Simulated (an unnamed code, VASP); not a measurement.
**P in VASP and in the unnamed code**

```
CELL_PARAMETERS angstrom
4.62749 0.00000 0.00000
0.00000 3.29186 0.00000
0.00000 0.00000 27.81958
ATOMIC_POSITIONS crystal
P 0.09124 0.00000 0.37893
P 0.40876 0.50000 0.37893
P 0.59124 0.50000 0.30404
P 0.90876 0.00000 0.30404
```

Alike in both runs: task single point; functional r2SCAN; k mesh 6 × 8 × 1; no spin polarisation.

```csv
,VASP,unnamed code
version,VASP 6.6.1,unnamed code
potentials or method,"VASP PAW PBE potentials, release 64 (P)","plane waves, PAW"
plane-wave cutoff (eV),520,500
occupations,"gaussian, width 0.01 eV",fixed
valence electrons in the cell,20,20
```

The unnamed code gave:

- gap on the k mesh at the Fermi level (eV): 1.09
- rms of the force components (eV/Å): 0.001

Task: Which values does VASP return?

Result: gap on the k mesh at the Fermi level (eV): 1.12; rms of the force components (eV/Å): 0.057.

VASP's potentials were made for PBE, not for r2SCAN. Atom by atom the forces differ by 0.057 eV/Å (rms over components). The unnamed code's warnings: xc potential rough in thin density.

Run times:

|  | VASP | unnamed code |
| --- | --- | --- |
| wall time | not given | 9.2 s |
| run on | 1 core | 4 threads |
| processor | Intel Xeon 8259CL | Arm Neoverse V2 |
| launch command | `mpirun -np 1 vasp_std > vasp.out` | `dft run input.yaml --threads 4 --pin off --max-ram 5529MiB --backend cpu --events-out ev --progress --plain --runs-dir out` |

Each run was timed once on a shared host, so it is rough. A time includes anything else that the run computed. The unnamed code was a development build.
